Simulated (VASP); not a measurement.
Here is a VASP 6.6.1 calculation.

POSCAR

```
Ge
1.0
    2.7120740320      0.0000000000      0.0000000000
    0.0000000000      2.7120740320      0.0000000000
    0.0000000000      0.0000000000      2.7120740320
Ge
1
Direct
    0.0000000000      0.0000000000      0.0000000000
```

The input INCAR.step1:

```
ALGO     = Normal         # electronic algorithm
EDIFF    = 1E-4           # SCF threshold, eV
ENCUT    = 520            # plane-wave cutoff, eV
GGA      = PE             # functional
ISMEAR   = -1             # smearing method
LASPH    = T              # aspherical terms in the spheres
LCHARG   = F              # write CHGCAR
LREAL    = F              # projectors in reciprocal space
LWAVE    = T              # write WAVECAR
NBANDS   = 13             # bands
NELM     = 60             # most SCF steps
PREC     = Accurate       # precision mode
SIGMA    = 0.05           # smearing width, eV
```

The input INCAR.step2:

```
ALGO     = Normal         # electronic algorithm
EDIFF    = 1E-8           # SCF threshold, eV
ENCUT    = 520            # plane-wave cutoff, eV
ISIF     = 2              # what is computed and relaxed
ISMEAR   = -1             # smearing method
ISTART   = 1            
LASPH    = T              # aspherical terms in the spheres
LCHARG   = F              # write CHGCAR
LEFG     = T            
LMIXTAU  = T            
LREAL    = F              # projectors in reciprocal space
LWAVE    = F              # write WAVECAR
METAGGA  = R2SCAN         # meta-GGA
NBANDS   = 13             # bands
NELM     = 60             # most SCF steps
PREC     = Accurate       # precision mode
SIGMA    = 0.05           # smearing width, eV
```

File KPOINTS:

```
k-points
0
Gamma
  13 13 13
```

Potentials or basis: VASP PAW PBE potentials, release 64 (Ge_d).

Run with:

```bash
$ cat potpaw_PBE.64/Ge_d/POTCAR > POTCAR
$ cp INCAR.step1 INCAR
$ mpirun -np 1 vasp_std > vasp.out
$ cp INCAR.step2 INCAR
$ mpirun -np 1 vasp_std > vasp.out
```

Estimate the band gap on the k mesh.

zero (bands 7 and 8 overlap by 9.31 eV).

Estimate the pressure.

-2.7 GPa.

Caveat: the PAW data sets were made with another functional, which shifts forces and pressure a little.

The VASP run behind this took 24 s (wall time) on one MPI rank of Intel Xeon 6975P-C (Granite Rapids). The host was shared, so the time is rough.
